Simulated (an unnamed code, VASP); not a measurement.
**SnO2 in VASP and in the unnamed code**

```
Sn O
1.0
     3.59273    0.00000    0.00000
     0.00000    3.59273    0.00000
     0.00000    0.00000    5.53182
Sn O
2 4
Direct
  0.50000 0.50000 0.50000
  0.00000 0.00000 0.00000
  0.00000 0.50000 0.67685
  0.50000 0.00000 0.82315
  0.50000 0.00000 0.32315
  0.00000 0.50000 0.17685
```

Alike in both runs: functional PBE; k mesh 8 × 8 × 6; occupations gaussian, width 0.02 eV; no spin polarisation.

The unnamed code relaxed the structure, and its values are those at the end. VASP's run is a single point on that final structure, the one shown.

```csv
,VASP,unnamed code
version,VASP 6.6.1,unnamed code
potentials or method,"VASP PAW PBE potentials, release 64 (Sn_d, O)","scalar-relativistic, plane waves, PAW"
plane-wave cutoff (eV),520,420
valence electrons in the cell,52,52
```

|  | VASP | unnamed code | unnamed code less VASP |
| --- | --- | --- | --- |
| gap on the k mesh at the Fermi level (eV) | 0.77 | 0.79 | +0.014 |
| least direct gap on the mesh (eV) | 0.82 | 0.83 | +0.015 |
| pressure (GPa) | 0.5 | 0.0 | -0.51 |
| rms of the force components (eV/Å) | 0.022 | 0.001 | -0.0210 |

Cost of the runs:

- unnamed code: 27 s of wall time on 1 thread of an Intel Xeon Platinum 8259CL (Skylake/Cascade Lake), started by `dft run input.yaml --threads 1 --pin off --max-ram 2560MiB --backend cpu --events-out ev --progress --plain --runs-dir out`.

Each run was timed once on a host shared with other jobs, which can slow it. The unnamed code's time covers its whole relaxation, of 3 steps. The unnamed code was a development build. These times show the scale of the cost.
